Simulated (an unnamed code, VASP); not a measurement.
## BaTiO3 in VASP and in the unnamed code

```
Ba Ti O
1.0
     4.10362    0.00000    0.00000
     0.00000    2.92216    2.84580
     0.00000   -2.92216    2.84580
Ba Ti O
1 1 3
Cartesian
  0.0000 0.0000 0.0000
  2.0518 0.0000 2.8908
  0.0000 0.0000 2.8008
  2.0518 -1.4354 4.2579
  2.0518 1.4354 4.2579
```

Change from the starting cell: equal xx and yy strain of +3 %, crystal datasets.

Alike in both runs: task electric field gradients; functional PBE; k mesh 8 × 8 × 8; occupations fermi-dirac, width 0.05 eV; no spin polarisation.

|  | VASP | unnamed code |
| --- | --- | --- |
| version | VASP 6.6.1 | unnamed code |
| potentials or method | VASP PAW PBE potentials, release 64 (Ba_sv, Ti_sv, O), cutoff 520 eV | all-electron PAW with datasets made for the crystal, scalar-relativistic |

|  | VASP | unnamed code | unnamed code less VASP |
| --- | --- | --- | --- |
| pressure (GPa) | -5.5 | -6.9 | -1.41 |
| traceless stress, the component that is largest in VASP (GPa) | 3.42 | 3.31 | -0.106 |
| rms of the force components (eV/Å) | 0.140 | 0.146 | +0.0064 |
| size of Vzz on the site where it differs most (V/Å²) | 18.4 | 17.1 | -1.31 |

Atom by atom the forces differ by 0.008 eV/Å (rms over components). The unnamed code ran all-electron here, and VASP with PAW potentials.

Neither program's run includes spin-orbit coupling.

Time and hardware:

|  | VASP | unnamed code |
| --- | --- | --- |
| wall time | not given | 64 s |
| run on | 1 core | 2 threads |
| processor | virtual AMD Turin | Arm Neoverse V1 |
| launch command | `mpirun -np 1 vasp_std > vasp.out` | `dft run input.yaml --threads 2 --pin off --max-ram 6144MiB --backend cpu --events-out ev --progress --plain --runs-dir out` |

Each run was timed once on a host shared with other jobs, which can slow it. A run may also have computed things that aren't shown. The unnamed code was a development build.
